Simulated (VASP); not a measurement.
# BiB (I-4m2) in VASP: single point with r2SCAN

Aim: the single point of BiB with r2SCAN.

Program: VASP 6.6.1. These are calculated values, not measurements. Logs are shortened: lines on timing, memory, paths and dates and some standing lists are left out, and cuts for length are marked.

**1. The cell of the first run**

The structure is tetragonal, space group I-4m2 (No. 119). The conventional cell has a = 3.882 Å, b = 3.882 Å, c = 5.310 Å, α = 90.00°, β = 90.00°, γ = 90.00°. Within 3.1 Å of B (site symmetry -4m2) lie 4 Bi at 2.35 Å. Bi (site symmetry -4m2) has 4 B at 2.35 Å within 3.1 Å.

**2. Single point, r2SCAN (uniaxial z strain -3.3%)**

POSCAR reads:

```
BiB
1.0
    0.0000000000      2.7448744688      2.6551170736
    2.7448744688      0.0000000000      2.6551170736
    2.7448744688      2.7448744688      0.0000000000
B Bi
1 1
Direct
    0.0000000000      0.0000000000      0.0000000000
    0.2500000000      0.2500000000      0.2500000000
```

INCAR.step1 reads:

```
SYSTEM = BiB
PREC = Accurate
ENCUT = 550
ISMEAR = 0
SIGMA = 0.01
LREAL = .FALSE.
LASPH = .TRUE.
NELM = 120
NBANDS = 16
GGA = PE
ALGO = Normal
EDIFF = 1E-5
LWAVE = .TRUE.
LCHARG = .FALSE.
GGA_COMPAT = .FALSE.
```

INCAR.step2 reads:

```
SYSTEM = BiB
PREC = Accurate
ENCUT = 550
EDIFF = 1E-6
ISMEAR = 0
SIGMA = 0.01
LREAL = .FALSE.
LASPH = .TRUE.
NELM = 120
ALGO = Normal
ISIF = 2
LWAVE = .FALSE.
LCHARG = .FALSE.
METAGGA = R2SCAN
LMIXTAU = .TRUE.
NBANDS = 16
ISTART = 1
GGA_COMPAT = .FALSE.
```

KPOINTS reads:

```
Automatic mesh
0
G
  8 8 8
  0 0 0
```

Potentials or basis: VASP PAW PBE potentials, release 64 (B, Bi_d).

Command:

```console
$ cat potpaw_PBE.64/B/POTCAR potpaw_PBE.64/Bi_d/POTCAR > POTCAR
$ cp INCAR.step1 INCAR
$ mpirun -np 1 vasp_std > vasp.out
$ cp INCAR.step2 INCAR
$ mpirun -np 1 vasp_std > vasp.out
```

OUTCAR:

```text
SYSTEM = BiB
   PREC = Accurate
   ENCUT = 550
   EDIFF = 1E-6
   ISMEAR = 0
   LREAL = .FALSE.
   LASPH = .TRUE.
   NELM = 120
   ISIF = 2
   METAGGA = R2SCAN
   ISTART = 1

 ion  position               nearest neighbor table
   1  0.000  0.000  0.000-   2 2.35   2 2.35   2 2.35   2 2.35
   2  0.250  0.250  0.250-   1 2.35   1 2.35   1 2.35   1 2.35

  LATTYP: Found a body centered tetragonal cell.
 ALAT       =     3.8818387008
 C/A-ratio  =     1.3679687788

  Lattice vectors:

 A1 = (   0.0000000000,  -2.7448744688,  -2.6551170736)
 A2 = (   0.0000000000,   2.7448744688,  -2.6551170736)
 A3 = (   2.7448744688,   0.0000000000,   2.6551170736)

Analysis of symmetry for initial positions (statically):
=====================================================================
 Subroutine PRICEL returns:
 Original cell was already a primitive cell.

 Routine SETGRP: Setting up the symmetry group for a
 body centered tetragonal supercell.

 Subroutine GETGRP returns: Found  8 space group operations
 (whereof  8 operations were pure point group operations)
 out of a pool of 16 trial point group operations.

The static configuration has the point symmetry D_2d.

Analysis of symmetry for dynamics (positions and initial velocities):
=====================================================================
 Subroutine PRICEL returns:
 Original cell was already a primitive cell.

 Routine SETGRP: Setting up the symmetry group for a
 body centered tetragonal supercell.

 Subroutine GETGRP returns: Found  8 space group operations
 (whereof  8 operations were pure point group operations)
 out of a pool of 16 trial point group operations.

The dynamic configuration has the point symmetry D_2d.

 Subroutine INISYM returns: Found  8 space group operations
 (whereof  8 operations are pure point group operations),
 and found     1 'primitive' translations

----------------------------------------------------------------------------------------

                                     Primitive cell

  volume of cell :      40.0091

  direct lattice vectors                    reciprocal lattice vectors
     0.000000000  2.744874469  2.655117074    -0.182157693  0.182157693  0.188315613
     2.744874469  0.000000000  2.655117074     0.182157693 -0.182157693  0.188315613
     2.744874469  2.744874469  0.000000000     0.182157693  0.182157693 -0.188315613

  length of vectors
     3.818898077  3.818898077  3.881838701     0.319101270  0.319101270  0.319101270

  position of ions in fractional coordinates (direct lattice)
     0.000000000  0.000000000  0.000000000
     0.250000000  0.250000000  0.250000000

  ion indices of the primitive-cell ions
   primitive index   ion index
                 1           1
                 2           2

----------------------------------------------------------------------------------------

 KPOINTS: Automatic mesh

Automatic generation of k-mesh.
 Grid dimensions read from file:
 generate k-points for:    8    8    8

 Generating k-lattice:

  Cartesian coordinates                     Fractional coordinates (reciprocal lattice)
    -0.022769712  0.022769712  0.023539452     0.125000000  0.000000000  0.000000000
     0.022769712 -0.022769712  0.023539452     0.000000000  0.125000000  0.000000000
     0.022769712  0.022769712 -0.023539452     0.000000000  0.000000000  0.125000000

  Length of vectors
     0.039887659  0.039887659  0.039887659

  Shift w.r.t. Gamma in fractional coordinates (k-lattice)
     0.000000000  0.000000000  0.000000000

 Subroutine IBZKPT returns following result:
 ===========================================

 Found     59 irreducible k-points:

 Following reciprocal coordinates:
            Coordinates               Weight
  0.000000  0.000000  0.000000      1.000000
  0.125000  0.000000  0.000000      8.000000
  0.250000  0.000000  0.000000      8.000000
  0.375000  0.000000  0.000000      8.000000
  0.500000  0.000000  0.000000      4.000000
  0.125000  0.125000  0.000000      2.000000
[... 16 lines left out ...]
  0.250000  0.000000  0.125000     16.000000
  0.375000 -0.000000  0.125000     16.000000
 [... further k-points ...]
   k-points           NKPTS =     59   k-points in BZ     NKDIM =     59   number of bands    NBANDS=     16
   number of dos      NEDOS =    301   number of ions     NIONS =      2
   total plane-waves  NPLWV =  27000
   dimension x,y,z NGX =    30 NGY =   30 NGZ =   30
   dimension x,y,z NGXF=    60 NGYF=   60 NGZF=   60
   ions per type =               1   1
   NGX,Y,Z   is equivalent  to a cutoff of  13.06, 13.06, 12.85 a.u.
   NGXF,Y,Z  is equivalent  to a cutoff of  26.12, 26.12, 25.70 a.u.
 SYSTEM =  BiB
   PREC   = accura    normal or accurate (medium, high low for compatibility)
   ISTART =      1    job   : 0-new  1-cont  2-samecut
   ICHARG =      0    charge: 1-file 2-atom 10-const
   ISPIN  =      1    spin polarized calculation?
   LNONCOLLINEAR =      F non collinear calculations
   LSORBIT =      F    spin-orbit coupling
   LASPH  =      T    aspherical Exc in radial PAW
   ENCUT  =  550.0 eV  40.42 Ry    6.36 a.u.   7.30  7.30  7.42*2*pi/ulx,y,z
   NELM   =    120;   NELMIN=  2; NELMDL=  0     # of ELM steps
   EDIFF  = 0.1E-05   stopping-criterion for ELM
   LREAL  =      F    real-space projection
   EDIFFG = 0.1E-04   stopping-criterion for IOM
   NSW    =      0    number of steps for IOM
   IBRION =     -1    ionic relax: 0-MD 1-quasi-New 2-CG
   NFREE  =      0    steps in history (QN), initial steepest desc. (CG)
   ISIF   =      2    stress and relaxation
   ISYM   =      2    0-nonsym 1-usesym 2-fastsym
   POTIM  = 0.5000    time-step for ionic-motion
   TEBEG  =    0.0;   TEEND  =   0.0 temperature during run
   PSTRESS=    0.0 pullay stress
   NELECT =      18.0000    total number of electrons
   NUPDOWN=      -1.0000    fix difference up-down
   EMIN   =  10.00;   EMAX   =-10.00  energy-range for DOS
   EFERMI =   0.00;   METHOD = LEGACY
   ISMEAR =     0;   SIGMA  =   0.01  broadening in eV -4-tet -1-fermi 0-gaus
   EFERMI_NEDOS =   21; number of points for ismear=-14 and -15
   IALGO  =     38    algorithm
   IMIX   =      4    mixing-type and parameters
     AMIX     =   0.40;   BMIX     =  1.00
     AMIX_MAG =   1.60;   BMIX_MAG =  1.00
  volume/ion in A,a.u.               =      20.00       135.00
  Fermi-wavevector in a.u.,A,eV,Ry     =   1.254429  2.370527 21.410024  1.573592
  Thomas-Fermi vector in A             =   2.388234
   LORBIT       =      0    0 simple, 1 ext, 2 COOP (PROOUT), +10 PAW based schemes
   METAGGA = R2SCAN    functional components
   LHFCALC =     F    Hartree Fock is set to
   AEXX    =    0.0000 exact exchange contribution
   IVDW    =     0    specifies the selected vdW correction
   LEPSILON=     F    determine dielectric tensor
   LRPA    =     F    only Hartree local field effects (RPA)
 non-spin polarized calculation
 Gauss-broadening in eV      SIGMA  =   0.01
  energy-cutoff  :      550.00
  volume of cell :       40.01
 maximum number of plane-waves:      1198
 NGX is ok and might be reduce to    30

 number of electron      17.9999995 magnetization

 Free energy of the ion-electron system (eV)
  ---------------------------------------------------
  ext. energy  EPLUGINS =         0.00000000
  ---------------------------------------------------
  free energy    TOTEN  =       -64.28767755 eV

  energy without entropy =      -64.28767755  energy(sigma->0) =      -64.28767755

 E-fermi :   7.8554     XC(G=0): -10.9207

 val. band max:        7.6879598374   @ k =   0.0000   0.0000   0.0000
 cond. band min:       8.0852858788   @ k =   0.3750   0.3750   0.0000
 fundamental gap:      0.3973260414
 Fermi energy:         7.8553550858

 k-point     1 :       0.0000    0.0000    0.0000
  band No.  band energies     occupation
      1     -16.4505      2.00000
      2     -16.4505      2.00000
      3     -16.4335      2.00000
      4     -16.3312      2.00000
      5     -16.3307      2.00000
      6      -7.6070      2.00000
[... 8 lines left out ...]
     15      18.4908      0.00000
     16      18.4908      0.00000

 k-point     2 :       0.1250    0.0000    0.0000
  band No.  band energies     occupation
      1     -16.4471      2.00000
      2     -16.4427      2.00000
      3     -16.4286      2.00000
      4     -16.3315      2.00000
      5     -16.3295      2.00000
      6      -7.3871      2.00000
[... 8 lines left out ...]
     15      17.5217      0.00000
     16      17.7639      0.00000

 k-point     3 :       0.2500    0.0000    0.0000
  band No.  band energies     occupation
      1     -16.4426      2.00000
      2     -16.4275      2.00000
      3     -16.4165      2.00000
      4     -16.3288      2.00000
      5     -16.3228      2.00000
      6      -6.7529      2.00000
[... 8 lines left out ...]
     15      17.3522      0.00000
     16      17.5775      0.00000

 k-point     4 :       0.3750    0.0000    0.0000
  band No.  band energies     occupation
      1     -16.4404      2.00000
      2     -16.4187      2.00000
      3     -16.4087      2.00000
      4     -16.3200      2.00000
      5     -16.3095      2.00000
      6      -5.8488      2.00000
[... 8 lines left out ...]
     15      18.3999      0.00000
     16      18.4839      0.00000
[... 324 lines left out ...]
 k-point    22 :       0.1250    0.0000    0.1250
  band No.  band energies     occupation
      1     -16.4579      2.00000
      2     -16.4340      2.00000
      3     -16.4200      2.00000
      4     -16.3362      2.00000
      5     -16.3257      2.00000
      6      -7.3191      2.00000
[... 8 lines left out ...]
     15      16.0411      0.00000
     16      19.1416      0.00000

 k-point    23 :       0.2500    0.0000    0.1250
  band No.  band energies     occupation
      1     -16.4585      2.00000
      2     -16.4173      2.00000
      3     -16.4067      2.00000
      4     -16.3387      2.00000
      5     -16.3197      2.00000
      6      -6.8250      2.00000
[... 8 lines left out ...]
     15      17.4341      0.00000
     16      18.9034      0.00000

 k-point    24 :       0.3750   -0.0000    0.1250
  band No.  band energies     occupation
      1     -16.4504      2.00000
      2     -16.4086      2.00000
      3     -16.3984      2.00000
      4     -16.3312      2.00000
      5     -16.3113      2.00000
      6      -5.9916      2.00000
[... 8 lines left out ...]
     15      17.8479      0.00000
     16      19.3288      0.00000

 [... further k-points ...]

------------------------ aborting loop because EDIFF is reached ----------------------------------------

  FORCE on cell =-STRESS in cart. coord.  units (eV):
  Direction    XX          YY          ZZ          XY          YZ          ZX
  --------------------------------------------------------------------------------------
  -------------------------------------------------------------------------------------
  Total        0.4316245      0.4316245      1.2359890      0.0000000     -0.0000000      0.0000000
  in kB       17.2845485     17.2845485     49.4955960      0.0000000     -0.0000000      0.0000000
  external PRESSURE =      28.0215643 kB  Pullay stress =       0.0000000 kB

 VOLUME and BASIS-vectors are now :
 -----------------------------------------------------------------------------
  energy-cutoff  :      550.00
  volume of cell :       40.01
      direct lattice vectors                 reciprocal lattice vectors
     0.000000000  2.744874469  2.655117074    -0.182157693  0.182157693  0.188315613
     2.744874469  0.000000000  2.655117074     0.182157693 -0.182157693  0.188315613
     2.744874469  2.744874469  0.000000000     0.182157693  0.182157693 -0.188315613

 POSITION                                       TOTAL-FORCE (eV/Angst)
 -----------------------------------------------------------------------------------
      0.00000      0.00000      0.00000        -0.000000     -0.000000      0.000000
      1.37244      1.37244      1.32756         0.000000      0.000000     -0.000000
 -----------------------------------------------------------------------------------
    total drift:                                0.000000      0.000000      0.000000

  FREE ENERGIE OF THE ION-ELECTRON SYSTEM (eV)
  ---------------------------------------------------
  free  energy   TOTEN  =       -64.2876775547 eV

  energy  without entropy=      -64.2876775547  energy(sigma->0) =      -64.28767755
```

Run time: 2.6 min. Hardware: 1 thread of Intel Xeon 8481C, shared host; peak memory 0.19 GiB.

What came out:

- Free energy: -64.2877 eV
- Pressure: 2.8 GPa
- Band gap on the k mesh: 0.40 eV (least direct gap 0.47 eV)

Caveat: the cell differs from its parent crystal (uniaxial z strain -3.3%); the structure was generated, so it needn't be the stable form of BiB; the PAW data sets were made with another functional, which shifts forces and pressure a little; spin-orbit coupling is left out, which moves the levels of the heavy elements. A k mesh can miss the band edges.
